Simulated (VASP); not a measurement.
# Al2N3 (P-3m1) in VASP: a series of runs

Aim: see how the results for Al2N3 move with the level of theory and the settings. Levels: PBE, r2SCAN. Tasks: single point.

Program: VASP 6.6.1. These are calculated values, not measurements. Logs are shortened: lines on timing, memory, paths and dates and some standing lists are left out, and cuts for length are marked.

## (1) The cell of the first run

Symmetry: P-3m1, No. 164, trigonal system. Conventional cell: a = 3.258 Å, b = 3.258 Å, c = 15.699 Å, α = 90.00°, β = 90.00°, γ = 120.00°. Within 2.5 Å of Al (site symmetry 3m) lie 5 N at 1.88 to 2.15 Å. Within 2.5 Å of Al (site symmetry 3m) lie 4 N at 1.88 to 2.08 Å. N (site symmetry 3m) has 1 N at 1.10 Å within 1.5 Å. Within 2.5 Å of N (site symmetry 3m) lie 5 Al at 1.88 to 2.14 Å. N (site symmetry 3m) has 4 Al at 1.88 to 2.15 Å within 2.5 Å.

## (2) Single point, PBE

INCAR reads:

```
  PREC = Accurate
  ENCUT = 520
  EDIFF = 1E-7
  ISMEAR = 0
  SIGMA = 0.02
  LREAL = False
  LASPH = True
  NELM = 80
  ALGO = Normal
  ISIF = 2
  LWAVE = False
  LCHARG = False
  GGA = PE
  NBANDS = 32
```

KPOINTS reads:

```
Automatic mesh
0
Gamma
  12 12 2
```

POSCAR reads:

```
Al2N3
1.0
    3.2575853560      0.0000000000      0.0000000000
   -1.6287926780      2.8211516733      0.0000000000
    0.0000000000      0.0000000000     15.6989944885
Al N
4 6
Direct
    0.6666666667      0.3333333333      0.4313579985
    0.3333333333      0.6666666667      0.3002977925
    0.3333333333      0.6666666667      0.5686420015
    0.6666666667      0.3333333333      0.6997022075
    0.0000000000      0.0000000000      0.9649100697
    0.0000000000      0.0000000000      0.0350899303
    0.3333333333      0.6666666667      0.4326144177
    0.6666666667      0.3333333333      0.2942655959
    0.6666666667      0.3333333333      0.5673855823
    0.3333333333      0.6666666667      0.7057344041
```

Potentials or basis: VASP PAW PBE potentials, release 64 (Al, N).

On the command line:

```
$ cat potpaw_PBE.64/Al/POTCAR potpaw_PBE.64/N/POTCAR > POTCAR
$ mpirun -np 1 vasp_std > vasp.out
```

OUTCAR:

```text
PREC = Accurate
   ENCUT = 520
   EDIFF = 1E-7
   ISMEAR = 0
   LREAL = False
   LASPH = True
   NELM = 80
   ISIF = 2
   GGA = PE

 ion  position               nearest neighbor table
   1  0.667  0.333  0.431-   7 1.88   7 1.88   7 1.88   9 2.14   8 2.15   2 2.79   2 2.79   2 2.79
                             3 2.86   3 2.86   3 2.86
   2  0.333  0.667  0.300-   8 1.88   8 1.88   8 1.88   7 2.08   1 2.79   1 2.79   1 2.79
   3  0.333  0.667  0.569-   9 1.88   9 1.88   9 1.88   7 2.14  10 2.15   4 2.79   4 2.79   4 2.79
                             1 2.86   1 2.86   1 2.86
   4  0.667  0.333  0.700-  10 1.88  10 1.88  10 1.88   9 2.08   3 2.79   3 2.79   3 2.79
   5  0.000  0.000  0.965-   6 1.10
   6  0.000  0.000  0.035-   5 1.10
   7  0.333  0.667  0.433-   1 1.88   1 1.88   1 1.88   2 2.08   3 2.14
   8  0.667  0.333  0.294-   2 1.88   2 1.88   2 1.88   1 2.15
   9  0.667  0.333  0.567-   3 1.88   3 1.88   3 1.88   4 2.08   1 2.14
  10  0.333  0.667  0.706-   4 1.88   4 1.88   4 1.88   3 2.15

  LATTYP: Found a hexagonal cell.
 ALAT       =     3.2575853560
 C/A-ratio  =     4.8192120153

  Lattice vectors:

 A1 = (   3.2575853560,   0.0000000000,   0.0000000000)
 A2 = (  -1.6287926780,   2.8211516733,   0.0000000000)
 A3 = (   0.0000000000,   0.0000000000,  15.6989944885)

Analysis of symmetry for initial positions (statically):
=====================================================================
 Subroutine PRICEL returns:
 Original cell was already a primitive cell.

 Routine SETGRP: Setting up the symmetry group for a
 hexagonal supercell.

 Subroutine GETGRP returns: Found 12 space group operations
 (whereof 12 operations were pure point group operations)
 out of a pool of 24 trial point group operations.

The static configuration has the point symmetry D_3d.

Analysis of symmetry for dynamics (positions and initial velocities):
=====================================================================
 Subroutine PRICEL returns:
 Original cell was already a primitive cell.

 Routine SETGRP: Setting up the symmetry group for a
 hexagonal supercell.

 Subroutine GETGRP returns: Found 12 space group operations
 (whereof 12 operations were pure point group operations)
 out of a pool of 24 trial point group operations.

The dynamic configuration has the point symmetry D_3d.
[... 120 lines left out ...]
   NFREE  =      0    steps in history (QN), initial steepest desc. (CG)
   ISIF   =      2    stress and relaxation
   ISYM   =      2    0-nonsym 1-usesym 2-fastsym
   POTIM  = 0.5000    time-step for ionic-motion
   TEBEG  =    0.0;   TEEND  =   0.0 temperature during run
   PSTRESS=    0.0 pullay stress
   NELECT =      42.0000    total number of electrons
   NUPDOWN=      -1.0000    fix difference up-down
   EMIN   =  10.00;   EMAX   =-10.00  energy-range for DOS
   EFERMI =   0.00;   METHOD = LEGACY
   ISMEAR =     0;   SIGMA  =   0.02  broadening in eV -4-tet -1-fermi 0-gaus
   EFERMI_NEDOS =   21; number of points for ismear=-14 and -15
   IALGO  =     38    algorithm
   IMIX   =      4    mixing-type and parameters
     AMIX     =   0.40;   BMIX     =  1.00
     AMIX_MAG =   1.60;   BMIX_MAG =  1.00
  volume/ion in A,a.u.               =      14.43        97.36
  Fermi-wavevector in a.u.,A,eV,Ry     =   1.084992  2.050338 16.016885  1.177208
  Thomas-Fermi vector in A             =   2.221095
   LORBIT       =      0    0 simple, 1 ext, 2 COOP (PROOUT), +10 PAW based schemes
   GGA     = PE    functional components
   LHFCALC =     F    Hartree Fock is set to
   AEXX    =    0.0000 exact exchange contribution
   IVDW    =     0    specifies the selected vdW correction
   LEPSILON=     F    determine dielectric tensor
   LRPA    =     F    only Hartree local field effects (RPA)
 non-spin polarized calculation
 Gauss-broadening in eV      SIGMA  =   0.02
  energy-cutoff  :      520.00
  volume of cell :      144.28
 maximum number of plane-waves:      3948
   NGX = 13   NGY = 13   NGZ = 59

 number of electron      42.0000005 magnetization

 Free energy of the ion-electron system (eV)
  ---------------------------------------------------
  ext. energy  EPLUGINS =         0.00000000
  ---------------------------------------------------
  free energy    TOTEN  =       -74.36488641 eV

  energy without entropy =      -74.36488641  energy(sigma->0) =      -74.36488641

 E-fermi :   2.9627     XC(G=0):  -8.6703

 val. band max:        2.8010396834   @ k =   0.0833   0.0833   0.5000
 cond. band min:       4.6591391569   @ k =   0.5000   0.0000   0.0000
 fundamental gap:      1.8580994735
 Fermi energy:         2.9627272891

 k-point     1 :       0.0000    0.0000    0.0000
  band No.  band energies     occupation
      1     -20.8864      2.00000
      2     -13.2074      2.00000
      3     -12.1819      2.00000
      4     -10.8831      2.00000
      5     -10.1536      2.00000
      6      -6.2079      2.00000
[... 829 lines left out ...]
     31      12.1034      0.00000
     32      12.3797      0.00000

 [... further k-points ...]

------------------------ aborting loop because EDIFF is reached ----------------------------------------

  FORCE on cell =-STRESS in cart. coord.  units (eV):
  Direction    XX          YY          ZZ          XY          YZ          ZX
  --------------------------------------------------------------------------------------
  -------------------------------------------------------------------------------------
  Total       -0.2295393     -0.2295393      1.8373243     -0.0000000     -0.0000000      0.0000000
  in kB       -2.5490224     -2.5490224     20.4033892     -0.0000000     -0.0000000      0.0000000
  external PRESSURE =       5.1017815 kB  Pullay stress =       0.0000000 kB

 VOLUME and BASIS-vectors are now :
 -----------------------------------------------------------------------------
  energy-cutoff  :      520.00
  volume of cell :      144.28
      direct lattice vectors                 reciprocal lattice vectors
     3.257585356  0.000000000  0.000000000     0.306975840  0.177232584  0.000000000
    -1.628792678  2.821151673  0.000000000     0.000000000  0.354465167  0.000000000
     0.000000000  0.000000000 15.698994489     0.000000000  0.000000000  0.063698347

 POSITION                                       TOTAL-FORCE (eV/Angst)
 -----------------------------------------------------------------------------------
      1.62879      0.94038      6.77189        -0.000000      0.000000      0.003106
     -0.00000      1.88077      4.71437        -0.000000     -0.000000      0.005061
     -0.00000      1.88077      8.92711        -0.000000     -0.000000     -0.003106
      1.62879      0.94038     10.98462         0.000000      0.000000     -0.005061
      0.00000      0.00000     15.14812        -0.000000      0.000000     -1.760910
      0.00000      0.00000      0.55088         0.000000      0.000000      1.760910
     -0.00000      1.88077      6.79161        -0.000000      0.000000     -0.000195
      1.62879      0.94038      4.61967        -0.000000      0.000000     -0.005878
      1.62879      0.94038      8.90738        -0.000000     -0.000000      0.000195
     -0.00000      1.88077     11.07932         0.000000     -0.000000      0.005878
 -----------------------------------------------------------------------------------
    total drift:                                0.000000      0.000000      0.000000

  FREE ENERGIE OF THE ION-ELECTRON SYSTEM (eV)
  ---------------------------------------------------
  free  energy   TOTEN  =       -74.3648864073 eV

  energy  without entropy=      -74.3648864073  energy(sigma->0) =      -74.36488641
```

OSZICAR:

```text
N       E                     dE             d eps       ncg     rms          rms(c)
DAV:   1     0.186972326646E+03    0.18697E+03   -0.18943E+04  2432   0.114E+03
DAV:   2    -0.657986154988E+02   -0.25277E+03   -0.24307E+03  3200   0.246E+02
DAV:   3    -0.852057375509E+02   -0.19407E+02   -0.19269E+02  3032   0.713E+01
DAV:   4    -0.855786414611E+02   -0.37290E+00   -0.37236E+00  3280   0.111E+01
DAV:   5    -0.855860377369E+02   -0.73963E-02   -0.73953E-02  3232   0.143E+00    0.190E+01
DAV:   6    -0.748380288845E+02    0.10748E+02   -0.35505E+01  3024   0.267E+01    0.751E+00
DAV:   7    -0.745847810371E+02    0.25325E+00   -0.19129E+00  3184   0.684E+00    0.481E+00
DAV:   8    -0.744245680724E+02    0.16021E+00   -0.40433E-01  3136   0.381E+00    0.814E-01
DAV:   9    -0.743963055385E+02    0.28263E-01   -0.76441E-02  3192   0.157E+00    0.407E-01
DAV:  10    -0.743846042187E+02    0.11701E-01   -0.13573E-02  3248   0.631E-01    0.234E-01
DAV:  11    -0.743745714669E+02    0.10033E-01   -0.60905E-03  3272   0.499E-01    0.129E-01
DAV:  12    -0.743668162130E+02    0.77553E-02   -0.49032E-03  3288   0.333E-01    0.841E-02
DAV:  13    -0.743651401344E+02    0.16761E-02   -0.18683E-03  3176   0.203E-01    0.656E-02
DAV:  14    -0.743648712249E+02    0.26891E-03   -0.57549E-04  3232   0.133E-01    0.201E-02
DAV:  15    -0.743648873786E+02   -0.16154E-04   -0.16366E-04  3040   0.597E-02    0.199E-02
DAV:  16    -0.743648852854E+02    0.20932E-05   -0.15087E-05  3320   0.259E-02    0.842E-03
DAV:  17    -0.743648863445E+02   -0.10591E-05   -0.65320E-06  2952   0.135E-02    0.167E-03
DAV:  18    -0.743648864073E+02   -0.62767E-07   -0.56243E-07  3056   0.383E-03
   1 F= -.74364886E+02 E0= -.74364886E+02  d E =-.998832E-32
```

Wall time 1.8 min (1 thread of Intel Xeon 6975P-C (Granite Rapids), shared host); peak memory 0.32 GiB.

What came out:

| Property | Result |
| --- | --- |
| Free energy | -74.3649 eV |
| Pressure | 0.5 GPa |
| Largest force | 1.761 eV/Å |
| Band gap on the k mesh | 1.86 eV (least direct gap 2.37 eV) |

Forces in eV/Å, atoms in the order of the input:
```
Al   0.000  0.000  0.003
Al   0.000  0.000  0.005
Al   0.000  0.000 -0.003
Al   0.000  0.000 -0.005
N    0.000  0.000 -1.761
N    0.000  0.000  1.761
N    0.000  0.000  0.000
N    0.000  0.000 -0.006
N    0.000  0.000  0.000
N    0.000  0.000  0.006
```

Caveat: the standard files for N, O and F lose accuracy on very short bonds; forces of over 1 eV/Å act on the atoms, so gaps and moduli don't describe the material at rest. A k mesh can miss the band edges.

## (3) Single point, r2SCAN

POSCAR is that of step 2.

INCAR.step1 reads:

```
SYSTEM = Al2N3
PREC = Accurate
ENCUT = 520
ISMEAR = 0
SIGMA = 0.02
LREAL = .FALSE.
LASPH = .TRUE.
NELM = 100
NBANDS = 32
GGA = PE
ALGO = Normal
EDIFF = 1E-4
LWAVE = .TRUE.
LCHARG = .FALSE.
```

INCAR.step2 reads:

```
SYSTEM = Al2N3
PREC = Accurate
ENCUT = 520
EDIFF = 1E-6
ISMEAR = 0
SIGMA = 0.02
LREAL = .FALSE.
LASPH = .TRUE.
NELM = 100
ALGO = Normal
ISIF = 2
LWAVE = .FALSE.
LCHARG = .TRUE.
METAGGA = R2SCAN
LMIXTAU = .TRUE.
LELF = .TRUE.
LVHAR = .TRUE.
NBANDS = 32
ISTART = 1
```

KPOINTS reads:

```
Automatic mesh
0
G
  12 12 2
  0 0 0
```

Potentials or basis: VASP PAW PBE potentials, release 64 (Al, N).

On the command line:

```
$ cat potpaw_PBE.64/Al/POTCAR potpaw_PBE.64/N/POTCAR > POTCAR
$ cp INCAR.step1 INCAR
$ mpirun -np 1 vasp_std > vasp.out
$ cp INCAR.step2 INCAR
$ mpirun -np 1 vasp_std > vasp.out
```

Wall time 5.2 min (1 thread of Intel Xeon 6975P-C (Granite Rapids), shared host); peak memory 0.35 GiB.

Results (log left out):

```yaml
Free_energy: -93.1424 eV
Pressure: -3.0 GPa
Largest_force: 0.863 eV/Å
Band_gap_on_the_k_mesh: 2.23 eV (least direct gap 2.78 eV)
```

Forces on the atoms (eV/Å):
```
Al   0.000  0.000  0.020
Al   0.000  0.000  0.154
Al   0.000  0.000 -0.020
Al   0.000  0.000 -0.154
N    0.000  0.000 -0.863
N    0.000  0.000  0.863
N    0.000  0.000 -0.027
N    0.000  0.000  0.171
N    0.000  0.000  0.027
N    0.000  0.000 -0.171
```

Stress tensor (GPa, compression positive):
```
-3.74  0.00  0.00
 0.00 -3.74  0.00
 0.00  0.00 -1.63
```

Levels at points of the mesh, in eV from the valence-band top:
```csv
k point,band 19,band 20,band 21,band 22,band 23,band 24
"(0.00, 0.00, 0.00)",-1.04,-1.04,-0.27,4.09,4.21,4.21
"(0.50, 0.00, 0.00)",-1.31,-1.22,-0.62,2.23,3.84,5.30
"(0.00, 0.00, 0.50)",-1.04,-1.04,-0.27,4.04,4.21,4.21
"(0.50, 0.00, 0.50)",-1.31,-1.22,-0.62,2.23,3.84,5.34
```

Caveat: the standard files for N, O and F lose accuracy on very short bonds; the cell stands under tension; the PAW data sets were made with another functional, which shifts forces and pressure a little. A k mesh can miss the band edges.
